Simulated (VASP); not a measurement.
The system is WF.

```
CELL_PARAMETERS angstrom
1.36589 0.78860 5.06960
-1.36589 0.78860 5.06960
0.00000 -1.57719 5.06960
ATOMIC_POSITIONS crystal
W 0.81412 0.81412 0.81412
F 0.93712 0.93712 0.93712
```

- Program: VASP 6.6.1
- Task: relaxation of cell and atoms
- Functional: PBE
- Dispersion: D3(BJ)
- Potentials or basis: VASP PAW PBE potentials, release 64 (W_sv, F)
- Cutoff: 600 eV
- k mesh: 11 × 11 × 11
- Occupations: fermi-dirac, width 0.05 eV
- Spin: no spin polarisation

At the start: pressure -0.9 GPa; volume 16.38 Å³/atom.

Question: Where does the relaxation end?

Answer: Over 19 steps the energy falls by 29.7 meV/atom and the volume is 14.45 Å³/atom (-11.8 %); space group R3m (No. 160, to 0.1 Å) before and after.

The path:
| step | energy change (eV) | largest force (eV/Å) | pressure (GPa) | volume (Å³) |
| --- | --- | --- | --- | --- |
| 1 | 0.0000 | 0.4047 | -0.87 | 32.76 |
| 2 | 0.0052 | 0.5977 | -2.46 | 32.34 |
| 3 | -0.0037 | 0.0090 | -1.55 | 32.60 |
| 4 | -0.0112 | 0.1289 | 0.19 | 31.96 |
| 5 | -0.0143 | 0.2814 | 2.21 | 31.31 |
| 6 | -0.0188 | 0.2693 | 2.12 | 31.15 |
| 7 | -0.0309 | 0.2577 | 1.87 | 30.70 |
| 8 | -0.0486 | 0.3324 | 2.02 | 29.78 |
| 9 | -0.0344 | 0.8528 | 4.56 | 27.93 |
| 10 | -0.0503 | 0.6081 | 3.11 | 29.07 |
| 11 | -0.0581 | 0.2137 | 1.03 | 28.98 |
| 12 | -0.0593 | 0.0295 | -0.35 | 28.91 |
| 13 | -0.0594 | 0.0016 | -0.15 | 28.92 |
| 14 | -0.0594 | 0.0101 | -0.22 | 28.92 |
| 15 | -0.0594 | 0.0005 | -0.17 | 28.90 |
| 16 | -0.0594 | 0.0280 | 0.14 | 28.87 |
| 17 | -0.0594 | 0.0135 | 0.01 | 28.89 |
| 18 | -0.0594 | 0.0116 | 0.01 | 28.89 |
| 19 | -0.0594 | 0.0061 | -0.04 | 28.90 |

Final structure:
```
W F
1.0
     1.35996    0.78518    4.51044
    -1.35996    0.78518    4.51044
     0.00000   -1.57034    4.51044
W F
1 1
Direct
  0.80485 0.80485 0.80485
  0.94639 0.94639 0.94639
```

Caveat: an odd number of electrons without spin polarisation forces a metal; a magnetic or distorted state may lie lower.

Timing: the PBE+D3(BJ) cell relaxation behind this (2 atoms in its input) needed 40 min of wall time on one MPI rank of Intel Xeon 6975P-C (Granite Rapids). Launch command: `mpirun -np 1 vasp_std > vasp.out`. The host was shared, so the time is rough.
